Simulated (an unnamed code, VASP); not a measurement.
## Two plane-wave programs on Fe

Contents of POSCAR:

```
Fe
1.0
   -1.3757097536      1.3757097536      1.3757097536
    1.3757097536     -1.3757097536      1.3757097536
    1.3757097536      1.3757097536     -1.3757097536
Fe
1
Direct
    0.0000000000      0.0000000000      0.0000000000
```

The input INCAR.step1:

```
SYSTEM = Fe
  ALGO = Normal
  EDIFF = 1E-4
  ENCUT = 520
  GGA = PE
  ISMEAR = -1
  ISPIN = 2
  LASPH = .True.
  LCHARG = .False.
  LMAXMIX = 4
  LREAL = .False.
  LWAVE = .True.
  MAGMOM = 2.5
  NBANDS = 14
  NELM = 150
  PREC = Accurate
  SIGMA = 0.05
```

File INCAR.step2:

```
SYSTEM = Fe
  ALGO = Normal
  EDIFF = 1E-6
  ENCUT = 520
  ISIF = 2
  ISMEAR = -1
  ISPIN = 2
  ISTART = 1
  IVDW = 12
  LASPH = .True.
  LCHARG = .False.
  LMAXMIX = 4
  LMIXTAU = .True.
  LORBIT = 11
  LREAL = .False.
  LWAVE = .False.
  MAGMOM = 2.5
  METAGGA = R2SCAN
  NBANDS = 14
  NELM = 150
  PREC = Accurate
  SIGMA = 0.05
  VDW_A1 = 0.49484001
  VDW_A2 = 5.73083694
  VDW_S6 = 1.0
  VDW_S8 = 0.78981345
```

Contents of KPOINTS:

```
k-points
0
Gamma
  21 21 21
  0 0 0
```

Input for the unnamed code:

```yaml
crystal:
  lattice:
    - [-1.3757097536, 1.3757097536, 1.3757097536]
    - [1.3757097536, -1.3757097536, 1.3757097536]
    - [1.3757097536, 1.3757097536, -1.3757097536]
  atoms:
    - { symbol: Fe, position: [0.0, 0.0, 0.0], spin: 2.5 }
magnetization:
  spin_polarized: true
kpoints:
  mp_grid: { grid: [21, 21, 21] }
  band_path:
    path:
      - [0.0, 0.0, 0.0]
      - [0.5, -0.5, 0.5]
      - [0.0, 0.0, 0.5]
      - [0.0, 0.0, 0.0]
      - [0.25, 0.25, 0.25]
      - [0.5, -0.5, 0.5]
      - [0.25, 0.25, 0.25]
      - [0.0, 0.0, 0.5]
    npoints: 8
scf:
  occupations: { method: fermi_dirac, width: 0.05 }
hamiltonian:
  xc: r2scan
  pseudopotentials: { kind: paw }
  dispersion: d3bj
output:
  forces: true
  stress: true
  eigenvalues: true
  populations: true
  write_density: true
  write_potential: true
  elf: true
  volumetric_format: npy
```

Alike in both runs: task single point; functional r2SCAN; dispersion D3(BJ); k mesh 21 × 21 × 21; occupations fermi-dirac, width 0.05 eV; collinear spin.

|  | VASP | unnamed code |
| --- | --- | --- |
| version | VASP 6.6.1 | unnamed code |
| potentials or method | VASP PAW PBE potentials, release 64 (Fe) | PAW with the unnamed code's default frozen-core files, scalar-relativistic |
| plane-wave cutoff (eV) | 520 | 500 |
| valence electrons in the cell | 8 | 16 |

```csv
,VASP,unnamed code,unnamed code less VASP
gap on the k mesh at the Fermi level (eV),none,none,-
pressure (GPa),22.7,20.3,-2.44
net moment per atom (μB),2.43,2.35,-0.082
size of the moment on the site where the two differ most (μB),2.46,2.47,+0.013
```

VASP's potentials were made for PBE, not for r2SCAN. Site moments also hang on the region over which each program counts them. A gap of «none» marks a metal or a gap that the smearing closes. VASP's potentials hold 8 valence electrons a cell and the unnamed code's 16, so a difference there can come from the potentials and not from the codes. The unnamed code's warnings: dispersion damping borrowed, stability check not made.

Time and hardware:

|  | unnamed code | VASP |
| --- | --- | --- |
| wall time | 23 s | not given |
| run on | 1 thread | 1 core |
| processor | Arm Neoverse V2 | AMD EPYC 9R45 (Zen 5) |
| launch command | `dft run input.yaml --threads 1 --pin off --max-ram 3072MiB --backend cpu --events-out ev --progress --plain --runs-dir out` | `mpirun -np 1 vasp_std > vasp.out` |

Each run was timed once on a host shared with other jobs, which can slow it. A run may also have computed things that aren't shown. The unnamed code was a development build. These times show the scale of the cost.
